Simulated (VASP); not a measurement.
Wanted: the native input for a VASP 6.6.1 run.

| Property | Result |
| --- | --- |
| Task | single point |
| Functional | PBE |
| Potentials or basis | VASP PAW PBE potentials, release 64 (Be, Zn, Te) |
| Cutoff | 520 eV |
| k mesh | 8 × 8 × 2 |
| Occupations | gaussian, width 0.02 eV |
| Spin | no spin polarisation |
| Dipole correction | no |
| k mesh for the DOS | 12 × 12 × 3 |
| Occupations for the DOS | tetrahedron |
| Further INCAR settings | ALGO = Normal; EDIFF = 1e-06 |

The system is Be5ZnTe6.

```
Be Zn Te
1.0
     4.05711    0.00000    0.00000
     0.00000    4.05711    0.00000
     0.00000    0.00000   17.32445
Be Zn Te
5 1 6
Direct
  0.00000 0.00000 0.82376
  0.00000 0.00000 0.17624
  0.50000 0.50000 0.33825
  0.00000 0.00000 0.50000
  0.50000 0.50000 0.66175
  0.50000 0.50000 0.00000
  0.50000 0.00000 0.09635
  0.00000 0.50000 0.25733
  0.50000 0.00000 0.41914
  0.00000 0.50000 0.58086
  0.50000 0.00000 0.74267
  0.00000 0.50000 0.90365
```

The input as run:

POSCAR

```
Be5ZnTe6
1.0
    4.0571113000      0.0000000000      0.0000000000
    0.0000000000      4.0571113000      0.0000000000
    0.0000000000      0.0000000000     17.3244513000
Be Zn Te
5 1 6
Direct
    0.0000000000      0.0000000000      0.8237560000
    0.0000000000      0.0000000000      0.1762440000
    0.5000000000      0.5000000000      0.3382530000
    0.0000000000      0.0000000000      0.5000000000
    0.5000000000      0.5000000000      0.6617470000
    0.5000000000      0.5000000000      0.0000000000
    0.5000000000      0.0000000000      0.0963530000
    0.0000000000      0.5000000000      0.2573350000
    0.5000000000      0.0000000000      0.4191360000
    0.0000000000      0.5000000000      0.5808640000
    0.5000000000      0.0000000000      0.7426650000
    0.0000000000      0.5000000000      0.9036470000
```

INCAR.step1

```
SYSTEM = Be5ZnTe6
  ALGO = Normal
  EDIFF = 1E-6
  ENCUT = 520
  GGA = PE
  ISIF = 2
  ISMEAR = 0
  LASPH = .True.
  LCHARG = .True.
  LREAL = .False.
  LWAVE = .False.
  NBANDS = 41
  NELM = 100
  PREC = Accurate
  SIGMA = 0.02
```

KPOINTS.step1

```
k-points
0
Gamma
  8 8 2
  0 0 0
```

INCAR.step2

```
SYSTEM = Be5ZnTe6
  ALGO = Normal
  EDIFF = 1E-6
  ENCUT = 520
  GGA = PE
  ICHARG = 11
  ISIF = 2
  ISMEAR = -5
  LASPH = .True.
  LCHARG = .False.
  LORBIT = 11
  LREAL = .False.
  LWAVE = .False.
  NEDOS = 2001
  NELM = 100
  PREC = Accurate
  SIGMA = 0.02
```

KPOINTS.step2

```
k-points
0
Gamma
  12 12 3
  0 0 0
```

Potentials or basis: VASP PAW PBE potentials, release 64 (Be, Zn, Te).

The run is started by

```sh
$ cat potpaw_PBE.64/Be/POTCAR potpaw_PBE.64/Zn/POTCAR potpaw_PBE.64/Te/POTCAR > POTCAR
$ cp INCAR.step1 INCAR
$ cp KPOINTS.step1 KPOINTS
$ mpirun -np 1 vasp_std > vasp.out
$ cp INCAR.step2 INCAR
$ cp KPOINTS.step2 KPOINTS
$ mpirun -np 1 vasp_std > vasp.out
```

It gave:

| Item | Value |
| --- | --- |
| Valence electrons inside the program's atomic spheres | Be 0.91; Zn 10.77; Te 3.48, 3.49 (each value once) |

Wall time 13 min on 1 thread of Intel Xeon 8259CL, with other jobs on the host, peak memory 0.68 GiB.
